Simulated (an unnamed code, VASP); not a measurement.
# Li2ScS2 in VASP and in the unnamed code

```
Li Sc S
1.0
     3.97846    0.00000    0.00000
     0.00000    6.81651    0.00000
     0.00000    0.00000    7.78658
Li Sc S
4 2 4
Direct
  0.50000 0.50110 0.25000
  0.50000 0.49890 0.75000
  0.50000 0.01658 0.25000
  0.50000 0.98342 0.75000
  0.99776 0.00000 0.00000
  0.00224 0.00000 0.50000
  0.49833 0.75850 0.00171
  0.50167 0.24150 0.50171
  0.50167 0.75850 0.49829
  0.49833 0.24150 0.99829
```

Alike in both runs: functional PBE; k mesh 4 × 3 × 3; occupations gaussian, width 0.2 eV; no spin polarisation.

The unnamed code relaxed the structure, and its values are those at the end. VASP's run is a single point on that final structure, the one shown.

```csv
,VASP,unnamed code
version,VASP 6.6.1,unnamed code
potentials or method,"VASP PAW PBE potentials, release 64 (Li_sv, Sc_sv, S)","scalar-relativistic, plane waves, PAW"
plane-wave cutoff (eV),520,420
valence electrons in the cell,58,58
```

|  | VASP | unnamed code | unnamed code less VASP |
| --- | --- | --- | --- |
| gap on the k mesh at the Fermi level (eV) | 0.15 | 0.15 | +0.003 |
| least direct gap on the mesh (eV) | 0.45 | 0.45 | -0.001 |
| rms of the force components (eV/Å) | 0.019 | 0.023 | +0.0039 |

Noted on VASP's run: the cutoff is under 1.25 times that of the potentials, so the pressure is a little rough.

Cost of the runs:

|  | VASP | unnamed code |
| --- | --- | --- |
| wall time | not given | 92 s |
| run on | 1 core | 1 thread |
| processor | Intel Xeon Platinum 8488C (Sapphire Rapids) | Intel Xeon Platinum 8375C (Ice Lake) |
| launch command | `mpirun -np 1 vasp_std > vasp.out` | `dft run input.yaml --threads 1 --pin off --max-ram 2560MiB --backend cpu --events-out ev --progress --plain --runs-dir out` |

Each time is that of a single run on a shared host, so it is rough. The unnamed code's time covers its whole relaxation, of 12 steps. The unnamed code was a development build.
